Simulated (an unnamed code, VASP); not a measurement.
**One calculation of Mo3H, two programs**

```
CELL_PARAMETERS angstrom
4.97110 0.00000 0.00000
-2.48555 4.30510 0.00000
0.00000 0.00000 4.72105
ATOMIC_POSITIONS crystal
H 0.33333 0.66667 0.25000
H 0.66667 0.33333 0.75000
Mo 0.69230 0.69230 0.00000
Mo 0.69230 0.00000 0.50000
Mo 0.00000 0.69230 0.50000
Mo 0.30770 0.30770 0.50000
Mo 0.30770 0.00000 0.00000
Mo 0.00000 0.30770 0.00000
```

Alike in both runs: task relaxation of cell and atoms; functional PBE; k mesh 6 × 6 × 8; occupations gaussian, width 0.1 eV; no spin polarisation.

|  | VASP | unnamed code |
| --- | --- | --- |
| version | VASP 6.6.1 | unnamed code |
| potentials or method | VASP PAW PBE potentials, release 64 (H, Mo_sv) | scalar-relativistic, plane waves, PAW |
| plane-wave cutoff (eV) | 600 | 420 |
| valence electrons in the cell | 86 | 86 |

The unnamed code gave:

- gap on the k mesh at the Fermi level, each at its own relaxed structure (eV): none
- relaxed volume (Å³/atom): 12.59
- relaxed length of the cell vector where the two differ most in proportion (Å): 4.934

Question: What did VASP give for the same quantities?

Answer: gap on the k mesh at the Fermi level, each at its own relaxed structure (eV): none; relaxed volume (Å³/atom): 12.61; relaxed length of the cell vector where the two differ most in proportion (Å): 4.937.

A gap of «none» marks a metal or a gap that the smearing closes.

Run times:

- unnamed code: 102 s of wall time on 1 thread of an Arm Neoverse V2, started by `dft run input.yaml --threads 1 --pin off --max-ram 2560MiB --backend cpu --events-out ev --progress --plain --runs-dir out`.

Each run was timed once on a host shared with other jobs, which can slow it. The unnamed code's time covers its whole relaxation, of 7 steps. The unnamed code was a development build.
